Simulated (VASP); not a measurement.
# Si (Fd-3m) in VASP: a series of runs

The runs below take Si through single point, relaxation of cell and atoms, with r2SCAN+rVV10.

All numbers are computed with VASP 6.6.1; they aren't measurements. Logs are shortened: lines on timing, memory, paths and dates and some standing lists are left out, and cuts for length are marked.

### 1 The cell of the first run

The structure is cubic, space group Fd-3m (No. 227). The conventional cell has a = 5.325 Å, b = 5.325 Å, c = 5.325 Å, α = 90.00°, β = 90.00°, γ = 90.00°. Si (site symmetry -43m) has 4 Si at 2.31 Å within 3.0 Å.

### 2 Single point, r2SCAN+rVV10 (18.87 Å³/atom)

Contents of POSCAR:

```
Si
1.0
    0.0000000000      2.6622913631      2.6622913631
    2.6622913631      0.0000000000      2.6622913631
    2.6622913631      2.6622913631      0.0000000000
Si
2
Direct
    0.7500000000      0.7500000000      0.7500000000
    0.5000000000      0.5000000000      0.5000000000
```

Contents of INCAR.step1:

```
PREC = Accurate
ENCUT = 550
ISMEAR = 0
SIGMA = 0.02
LREAL = F
LASPH = T
NELM = 120
NBANDS = 11
GGA = PE
ALGO = Normal
EDIFF = 1E-5
LWAVE = T
LCHARG = F
GGA_COMPAT = F
```

Contents of INCAR.step2:

```
PREC = Accurate
ENCUT = 550
EDIFF = 1E-6
ISMEAR = 0
SIGMA = 0.02
LREAL = F
LASPH = T
NELM = 120
ALGO = Normal
ISIF = 2
LWAVE = F
LCHARG = F
METAGGA = R2SCAN
LMIXTAU = T
LUSE_VDW = T
IVDW_NL = 2
BPARAM = 11.95
CPARAM = 0.0093
NBANDS = 11
ISTART = 1
GGA_COMPAT = F
```

Contents of KPOINTS:

```
Automatic mesh
0
Gamma
  10 10 10
```

Potentials or basis: VASP PAW PBE potentials, release 64 (Si).

The run is started by

```bash
> cat potpaw_PBE.64/Si/POTCAR > POTCAR
> cp INCAR.step1 INCAR
> mpirun -np 1 vasp_std > vasp.out
> cp INCAR.step2 INCAR
> mpirun -np 1 vasp_std > vasp.out
```

OUTCAR:

```text
PREC = Accurate
   ENCUT = 550
   EDIFF = 1E-6
   ISMEAR = 0
   LREAL = F
   LASPH = T
   NELM = 120
   ISIF = 2
   METAGGA = R2SCAN
   IVDW_NL = 2
   BPARAM = 11.95
   ISTART = 1

 ion  position               nearest neighbor table
   1  0.750  0.750  0.750-   2 2.31   2 2.31   2 2.31   2 2.31
   2  0.500  0.500  0.500-   1 2.31   1 2.31   1 2.31   1 2.31

  LATTYP: Found a face centered cubic cell.
 ALAT       =     5.3245827262

  Lattice vectors:

 A1 = (   0.0000000000,   2.6622913631,   2.6622913631)
 A2 = (   2.6622913631,   0.0000000000,   2.6622913631)
 A3 = (   2.6622913631,   2.6622913631,   0.0000000000)

Analysis of symmetry for initial positions (statically):
=====================================================================
 Subroutine PRICEL returns:
 Original cell was already a primitive cell.

 Routine SETGRP: Setting up the symmetry group for a
 face centered cubic supercell.

 Subroutine GETGRP returns: Found 48 space group operations
 (whereof 24 operations were pure point group operations)
 out of a pool of 48 trial point group operations.

The static configuration has the point symmetry T_d .
 The point group associated with its full space group is O_h .

Analysis of symmetry for dynamics (positions and initial velocities):
=====================================================================
 Subroutine PRICEL returns:
 Original cell was already a primitive cell.

 Routine SETGRP: Setting up the symmetry group for a
 face centered cubic supercell.

 Subroutine GETGRP returns: Found 48 space group operations
 (whereof 24 operations were pure point group operations)
 out of a pool of 48 trial point group operations.

The dynamic configuration has the point symmetry T_d .
 The point group associated with its full space group is O_h .

 Subroutine INISYM returns: Found 48 space group operations
 (whereof 24 operations are pure point group operations),
 and found     1 'primitive' translations

----------------------------------------------------------------------------------------

                                     Primitive cell

  volume of cell :      37.7396

  direct lattice vectors                    reciprocal lattice vectors
     0.000000000  2.662291363  2.662291363    -0.187808144  0.187808144  0.187808144
     2.662291363  0.000000000  2.662291363     0.187808144 -0.187808144  0.187808144
     2.662291363  2.662291363  0.000000000     0.187808144  0.187808144 -0.187808144

  length of vectors
     3.765048553  3.765048553  3.765048553     0.325293248  0.325293248  0.325293248

  position of ions in fractional coordinates (direct lattice)
     0.750000000  0.750000000  0.750000000
     0.500000000  0.500000000  0.500000000

  ion indices of the primitive-cell ions
   primitive index   ion index
                 1           1
                 2           2

----------------------------------------------------------------------------------------

 KPOINTS: Automatic mesh

Automatic generation of k-mesh.
 Grid dimensions read from file:
 generate k-points for:   10   10   10

 Generating k-lattice:

  Cartesian coordinates                     Fractional coordinates (reciprocal lattice)
    -0.018780814  0.018780814  0.018780814     0.100000000  0.000000000  0.000000000
     0.018780814 -0.018780814  0.018780814     0.000000000  0.100000000  0.000000000
     0.018780814  0.018780814 -0.018780814     0.000000000  0.000000000  0.100000000

  Length of vectors
     0.032529325  0.032529325  0.032529325

  Shift w.r.t. Gamma in fractional coordinates (k-lattice)
     0.000000000  0.000000000  0.000000000

 Subroutine IBZKPT returns following result:
 ===========================================

 Found     47 irreducible k-points:

 Following reciprocal coordinates:
            Coordinates               Weight
  0.000000  0.000000  0.000000      1.000000
  0.100000  0.000000  0.000000      8.000000
  0.200000  0.000000  0.000000      8.000000
  0.300000  0.000000  0.000000      8.000000
  0.400000  0.000000  0.000000      8.000000
  0.500000  0.000000  0.000000      4.000000
[... 16 lines left out ...]
  0.300000  0.300000  0.000000      6.000000
  0.400000  0.300000  0.000000     24.000000
 [... further k-points ...]
   k-points           NKPTS =     47   k-points in BZ     NKDIM =     47   number of bands    NBANDS=     11
   number of dos      NEDOS =    301   number of ions     NIONS =      2
   total plane-waves  NPLWV =  27000
   dimension x,y,z NGX =    30 NGY =   30 NGZ =   30
   dimension x,y,z NGXF=    60 NGYF=   60 NGZF=   60
   ions per type =               2
   NGX,Y,Z   is equivalent  to a cutoff of  13.25, 13.25, 13.25 a.u.
   NGXF,Y,Z  is equivalent  to a cutoff of  26.49, 26.49, 26.49 a.u.
 SYSTEM =  unknown system
   PREC   = accura    normal or accurate (medium, high low for compatibility)
   ISTART =      1    job   : 0-new  1-cont  2-samecut
   ICHARG =      0    charge: 1-file 2-atom 10-const
   ISPIN  =      1    spin polarized calculation?
   LNONCOLLINEAR =      F non collinear calculations
   LSORBIT =      F    spin-orbit coupling
   LASPH  =      T    aspherical Exc in radial PAW
   ENCUT  =  550.0 eV  40.42 Ry    6.36 a.u.   7.20  7.20  7.20*2*pi/ulx,y,z
   NELM   =    120;   NELMIN=  2; NELMDL=  0     # of ELM steps
   EDIFF  = 0.1E-05   stopping-criterion for ELM
   LREAL  =      F    real-space projection
   EDIFFG = 0.1E-04   stopping-criterion for IOM
   NSW    =      0    number of steps for IOM
   IBRION =     -1    ionic relax: 0-MD 1-quasi-New 2-CG
   NFREE  =      0    steps in history (QN), initial steepest desc. (CG)
   ISIF   =      2    stress and relaxation
   ISYM   =      2    0-nonsym 1-usesym 2-fastsym
   POTIM  = 0.5000    time-step for ionic-motion
   TEBEG  =    0.0;   TEEND  =   0.0 temperature during run
   PSTRESS=    0.0 pullay stress
   NELECT =       8.0000    total number of electrons
   NUPDOWN=      -1.0000    fix difference up-down
   EMIN   =  10.00;   EMAX   =-10.00  energy-range for DOS
   EFERMI =   0.00;   METHOD = LEGACY
   ISMEAR =     0;   SIGMA  =   0.02  broadening in eV -4-tet -1-fermi 0-gaus
   EFERMI_NEDOS =   21; number of points for ismear=-14 and -15
   IALGO  =     38    algorithm
   IMIX   =      4    mixing-type and parameters
     AMIX     =   0.40;   BMIX     =  1.00
     AMIX_MAG =   1.60;   BMIX_MAG =  1.00
  volume/ion in A,a.u.               =      18.87       127.34
  Fermi-wavevector in a.u.,A,eV,Ry     =   0.976126  1.844611 12.963932  0.952822
  Thomas-Fermi vector in A             =   2.106720
   LORBIT       =      0    0 simple, 1 ext, 2 COOP (PROOUT), +10 PAW based schemes
   METAGGA = R2SCAN    functional components
   LHFCALC =     F    Hartree Fock is set to
   AEXX    =    0.0000 exact exchange contribution
   IVDW_NL    =     2    kernel type
   BPARAM     =11.9500
   IVDW    =     0    specifies the selected vdW correction
   LEPSILON=     F    determine dielectric tensor
   LRPA    =     F    only Hartree local field effects (RPA)
 non-spin polarized calculation
 Gauss-broadening in eV      SIGMA  =   0.02
  energy-cutoff  :      550.00
  volume of cell :       37.74
 maximum number of plane-waves:      1117
 NGX is ok and might be reduce to    30

 number of electron       7.9999999 magnetization

 Free energy of the ion-electron system (eV)
  ---------------------------------------------------
  ext. energy  EPLUGINS =         0.00000000
  ---------------------------------------------------
  free energy    TOTEN  =       -17.35794174 eV

  energy without entropy =      -17.35794174  energy(sigma->0) =      -17.35794174

 E-fermi :   6.4978     XC(G=0): -10.1288

 val. band max:        6.3573411331   @ k =   0.0000   0.0000   0.0000
 cond. band min:       7.0005010838   @ k =   0.4000   0.4000   0.0000
 fundamental gap:      0.6431599507
 Fermi energy:         6.4977885697

 k-point     1 :       0.0000    0.0000    0.0000
  band No.  band energies     occupation
      1      -6.6131      2.00000
      2       6.3573      2.00000
      3       6.3573      2.00000
      4       6.3573      2.00000
      5       9.1320      0.00000
      6       9.1320      0.00000
      7       9.1320      0.00000
      8      11.0856      0.00000
      9      14.5023      0.00000
     10      14.5023      0.00000
     11      15.2626      0.00000

 k-point     2 :       0.1000    0.0000    0.0000
  band No.  band energies     occupation
      1      -6.4681      2.00000
      2       5.1698      2.00000
      3       6.1343      2.00000
      4       6.1343      2.00000
      5       9.3149      0.00000
      6       9.4611      0.00000
      7       9.4611      0.00000
      8      11.8715      0.00000
      9      14.1263      0.00000
     10      14.1263      0.00000
     11      15.8310      0.00000

 k-point     3 :       0.2000    0.0000    0.0000
  band No.  band energies     occupation
      1      -6.0394      2.00000
      2       3.1588      2.00000
      3       5.7103      2.00000
      4       5.7103      2.00000
      5       9.0921      0.00000
      6      10.0169      0.00000
      7      10.0169      0.00000
      8      13.5923      0.00000
      9      13.8069      0.00000
     10      13.8069      0.00000
     11      16.4245      0.00000
[... 267 lines left out ...]
 k-point    23 :       0.3000    0.3000    0.0000
  band No.  band energies     occupation
      1      -4.8957      2.00000
      2       1.7610      2.00000
      3       3.8630      2.00000
      4       3.8630      2.00000
      5       7.3164      0.00000
      6       8.9462      0.00000
      7      13.7133      0.00000
      8      13.7133      0.00000
      9      16.4270      0.00000
     10      16.9964      0.00000
     11      20.1389      0.00000

 k-point    24 :       0.4000    0.3000    0.0000
  band No.  band energies     occupation
      1      -4.2140      2.00000
      2       0.6447      2.00000
      3       3.1741      2.00000
      4       3.6364      2.00000
      5       7.5123      0.00000
      6       8.7737      0.00000
      7      14.1239      0.00000
      8      14.1289      0.00000
      9      17.6024      0.00000
     10      18.7300      0.00000
     11      19.7435      0.00000

 [... further k-points ...]

------------------------ aborting loop because EDIFF is reached ----------------------------------------

  FORCE on cell =-STRESS in cart. coord.  units (eV):
  Direction    XX          YY          ZZ          XY          YZ          ZX
  --------------------------------------------------------------------------------------
  -------------------------------------------------------------------------------------
  Total        1.5758002      1.5758002      1.5758002     -0.0000000      0.0000000     -0.0000000
  in kB       66.8982847     66.8982847     66.8982847     -0.0000000      0.0000000     -0.0000000
  external PRESSURE =      66.8982847 kB  Pullay stress =       0.0000000 kB

 VOLUME and BASIS-vectors are now :
 -----------------------------------------------------------------------------
  energy-cutoff  :      550.00
  volume of cell :       37.74
      direct lattice vectors                 reciprocal lattice vectors
     0.000000000  2.662291363  2.662291363    -0.187808144  0.187808144  0.187808144
     2.662291363  0.000000000  2.662291363     0.187808144 -0.187808144  0.187808144
     2.662291363  2.662291363  0.000000000     0.187808144  0.187808144 -0.187808144

 POSITION                                       TOTAL-FORCE (eV/Angst)
 -----------------------------------------------------------------------------------
      3.99344      3.99344      3.99344        -0.000000     -0.000000     -0.000000
      2.66229      2.66229      2.66229         0.000000      0.000000      0.000000
 -----------------------------------------------------------------------------------
    total drift:                                0.000000     -0.000000     -0.000000

  FREE ENERGIE OF THE ION-ELECTRON SYSTEM (eV)
  ---------------------------------------------------
  free  energy   TOTEN  =       -17.3579417385 eV

  energy  without entropy=      -17.3579417385  energy(sigma->0) =      -17.35794174
```

It took 2.5 min on 1 thread of Intel Xeon 8481C, shared host; peak memory 0.28 GiB.

Results:

```yaml
Free_energy: -17.3579 eV
Pressure: 6.7 GPa
Band_gap_on_the_k_mesh: 0.64 eV (least direct gap 2.77 eV)
```

Levels at points of the mesh, in eV from the valence-band top:
| k point | band 2 | band 3 | band 4 | band 5 | band 6 | band 7 |
| --- | --- | --- | --- | --- | --- | --- |
| (0.00, 0.00, 0.00) | 0.00 | 0.00 | 0.00 | 2.77 | 2.77 | 2.77 |
| (0.50, 0.00, 0.00) | -7.58 | -1.33 | -1.33 | 2.09 | 3.54 | 3.54 |
| (0.50, 0.50, 0.00) | -8.37 | -3.18 | -3.18 | 0.76 | 0.76 | 11.43 |

Caveat: the cell stands under pressure; the PAW data sets were made with another functional, which shifts forces and pressure a little.

### 3 Relaxation of cell and atoms, r2SCAN+rVV10

This run uses another cell than the first one, of 19.98 Å³/atom.

Contents of POSCAR:

```
Si
1.0
    0.0000000000      2.7135600000      2.7135600000
    2.7135600000      0.0000000000      2.7135600000
    2.7135600000      2.7135600000      0.0000000000
Si
2
Direct
    0.7500000000      0.7500000000      0.7500000000
    0.5000000000      0.5000000000      0.5000000000
```

Contents of INCAR.step1:

```
SYSTEM = Si
ALGO = Normal ; EDIFF = 1E-5
EDIFFG = -0.005 ; ENCUT = 550
GGA = PE ; GGA_COMPAT = .False.
IBRION = 2 ; ISIF = 3
ISMEAR = 0 ; LASPH = .True.
LCHARG = .False. ; LREAL = .False.
LWAVE = .True. ; NELM = 120
NELMIN = 4 ; NSW = 100
PREC = Accurate ; SIGMA = 0.02
```

Contents of INCAR.step2:

```
SYSTEM = Si
ALGO = Normal ; BPARAM = 11.95
CPARAM = 0.0093 ; EDIFF = 1E-7
EDIFFG = -0.002 ; ENCUT = 550
GGA_COMPAT = .False. ; IBRION = 2
ISIF = 3 ; ISMEAR = 0
ISTART = 1 ; IVDW_NL = 2
LASPH = .True. ; LCHARG = .False.
LMIXTAU = .True. ; LREAL = .False.
LUSE_VDW = .True. ; LWAVE = .False.
METAGGA = R2SCAN ; NELM = 120
NELMIN = 4 ; NSW = 100
PREC = Accurate ; SIGMA = 0.02
```

Contents of KPOINTS:

```
k-points
0
Gamma
  10 10 10
  0 0 0
```

Potentials or basis: VASP PAW PBE potentials, release 64 (Si).

The run is started by

```bash
> cat potpaw_PBE.64/Si/POTCAR > POTCAR
> cp INCAR.step1 INCAR
> mpirun -np 1 vasp_std > vasp.out
> cp INCAR.step2 INCAR
> mpirun -np 1 vasp_std > vasp.out
```

Run time: 4.8 min. Hardware: 1 thread of Intel Xeon (Emerald Rapids), shared host; peak memory 0.28 GiB.

The run converged. Its results:

- Free energy: -17.4039 eV
- Relaxed volume: 20.03 Å³/atom
- Relaxed cell: a = 3.841 Å, b = 3.841 Å, c = 3.841 Å, α = 60.00°, β = 60.00°, γ = 60.00°
- Space group after relaxing (to 0.1 Å): Fd-3m (No. 227)
- Energy gained by relaxing: 0.0 meV/atom
- Ionic steps: 3
- Pressure after relaxing: 0.0 GPa
- Band gap on the k mesh: 0.75 eV (least direct gap 2.75 eV)

Final structure:
```
Si
1.0
     0.00000    2.71566    2.71566
     2.71566    0.00000    2.71566
     2.71566    2.71566    0.00000
Si
2
Direct
  0.75000 0.75000 0.75000
  0.50000 0.50000 0.50000
```

Levels at points of the mesh, in eV from the valence-band top:
```csv
k point,band 1,band 2,band 3,band 4,band 5,band 6,band 7,band 8
"(0.00, 0.00, 0.00)",-12.53,0.00,0.00,0.00,2.75,2.75,2.75,3.98
"(0.50, 0.00, 0.00)",-10.08,-7.28,-1.27,-1.27,1.86,3.57,3.57,8.27
"(0.50, 0.50, 0.00)",-8.16,-8.16,-3.02,-3.02,0.88,0.88,10.88,10.88
```

Caveat: the PAW data sets were made with another functional, which shifts forces and pressure a little. A k mesh can miss the band edges.

### 4 Single point, r2SCAN+rVV10 (19.47 Å³/atom)

This run uses another cell than the first one, of 19.47 Å³/atom.

Contents of POSCAR:

```
Si
1.0
    0.0000000000      2.6903175423      2.6903175423
    2.6903175423      0.0000000000      2.6903175423
    2.6903175423      2.6903175423      0.0000000000
Si
2
Direct
    0.7500000000      0.7500000000      0.7500000000
    0.5000000000      0.5000000000      0.5000000000
```

Contents of INCAR.step1:

```
SYSTEM = Si
  PREC = Accurate
  ENCUT = 550
  ISMEAR = 0
  SIGMA = 0.02
  LREAL = .False.
  LASPH = .True.
  NELM = 120
  NBANDS = 11
  GGA = PE
  ALGO = Normal
  EDIFF = 1E-5
  LWAVE = .True.
  LCHARG = .False.
  GGA_COMPAT = .False.
```

Contents of INCAR.step2:

```
SYSTEM = Si
  PREC = Accurate
  ENCUT = 550
  EDIFF = 1E-6
  ISMEAR = 0
  SIGMA = 0.02
  LREAL = .False.
  LASPH = .True.
  NELM = 120
  ALGO = Normal
  ISIF = 2
  LWAVE = .False.
  LCHARG = .True.
  METAGGA = R2SCAN
  LMIXTAU = .True.
  LUSE_VDW = .True.
  IVDW_NL = 2
  BPARAM = 11.95
  CPARAM = 0.0093
  LELF = .True.
  LVHAR = .True.
  NBANDS = 11
  ISTART = 1
  GGA_COMPAT = .False.
```

Contents of KPOINTS:

```
Automatic mesh
0
Gamma
  10 10 10
  0 0 0
```

The run is started by

```bash
> cat potpaw_PBE.64/Si/POTCAR > POTCAR
> cp INCAR.step1 INCAR
> mpirun -np 1 vasp_std > vasp.out
> cp INCAR.step2 INCAR
> mpirun -np 1 vasp_std > vasp.out
```

Run time: 1.9 min. Hardware: 1 thread of Intel Xeon 8481C, shared host; peak memory 0.28 GiB.

Results (log left out):

| Item | Value |
| --- | --- |
| Free energy | -17.3938 eV |
| Pressure | 3.0 GPa |
| Band gap on the k mesh | 0.70 eV (least direct gap 2.76 eV) |

Levels at points of the mesh, in eV from the valence-band top:
```
           k point  band 1  band 2  band 3  band 4  band 5  band 6  band 7  band 8  band 9
(0.00, 0.00, 0.00)  -12.74    0.00    0.00    0.00    2.76    2.76    2.76    4.33    8.13
(0.50, 0.00, 0.00)  -10.20   -7.42   -1.30   -1.30    1.97    3.56    3.56    8.32   11.23
(0.50, 0.50, 0.00)   -8.26   -8.26   -3.10   -3.10    0.83    0.83   11.14   11.14   11.70
```

Caveat: the PAW data sets were made with another functional, which shifts forces and pressure a little.

### 5 Single point, r2SCAN+rVV10

This run uses another cell than the first one, of 20.07 Å³/atom.

Contents of POSCAR:

```
Si
1.0
    0.0000000000      2.7177716583      2.7177716583
    2.7177716583      0.0000000000      2.7177716583
    2.7177716583      2.7177716583      0.0000000000
Si
2
Direct
    0.7500000000      0.7500000000      0.7500000000
    0.5000000000      0.5000000000      0.5000000000
```

Contents of INCAR.step1:

```
PREC = Accurate
ENCUT = 550
ISMEAR = 0
SIGMA = 0.02
LREAL = F
LASPH = T
NELM = 120
NBANDS = 11
GGA = PE
ALGO = Normal
EDIFF = 1E-5
LWAVE = T
LCHARG = F
GGA_COMPAT = F
```

Contents of INCAR.step2:

```
PREC = Accurate
ENCUT = 550
EDIFF = 1E-6
ISMEAR = 0
SIGMA = 0.02
LREAL = F
LASPH = T
NELM = 120
ALGO = Normal
ISIF = 2
LWAVE = F
LCHARG = T
METAGGA = R2SCAN
LMIXTAU = T
LUSE_VDW = T
IVDW_NL = 2
BPARAM = 11.95
CPARAM = 0.0093
LELF = T
LVHAR = T
NBANDS = 11
ISTART = 1
GGA_COMPAT = F
```

Contents of KPOINTS:

```
regular mesh
0
Gamma
  10 10 10
```

The run is started by

```bash
> cat potpaw_PBE.64/Si/POTCAR > POTCAR
> cp INCAR.step1 INCAR
> mpirun -np 1 vasp_std > vasp.out
> cp INCAR.step2 INCAR
> mpirun -np 1 vasp_std > vasp.out
```

It took 2.4 min on 1 thread of Intel Xeon 8481C, shared host; peak memory 0.28 GiB.

Results (log left out):

```
Free energy            : -17.4038 eV
Pressure               : -0.2 GPa
Band gap on the k mesh : 0.75 eV (least direct gap 2.75 eV)
```

Levels at points of the mesh, in eV from the valence-band top:
```csv
k point,band 1,band 2,band 3,band 4,band 5,band 6,band 7,band 8,band 9
"(0.00, 0.00, 0.00)",-12.52,0.00,0.00,0.00,2.75,2.75,2.75,3.95,8.12
"(0.50, 0.00, 0.00)",-10.07,-7.27,-1.27,-1.27,1.86,3.57,3.57,8.26,11.15
"(0.50, 0.50, 0.00)",-8.15,-8.15,-3.01,-3.01,0.89,0.89,10.86,10.86,11.60
```

Caveat: the PAW data sets were made with another functional, which shifts forces and pressure a little.

### 6 Overview

```tsv
task	cell	gap on the mesh (eV)	pressure (GPa)
single point	a = 3.765 Å, angles 60.0°, 2 atoms	0.64	6.7
relaxation of cell and atoms	relaxed from a = 3.838 Å, angles 60.0°, 2 atoms	0.75	0.0
single point	a = 3.805 Å, angles 60.0°, 2 atoms	0.70	3.0
single point	a = 3.844 Å, angles 60.0°, 2 atoms	0.75	-0.2
```

Alike in all rows: level r2SCAN+rVV10; potentials or basis VASP PAW PBE potentials, release 64 (Si); no spin polarisation; k mesh 10 × 10 × 10; cutoff (eV) 550; smearing gaussian 0.02 eV.

Caveats: the PAW data sets were made with another functional, which shifts forces and pressure a little; the cell stands under pressure (at least some runs).

Absolute energies hang on the potentials; compare differences alone.
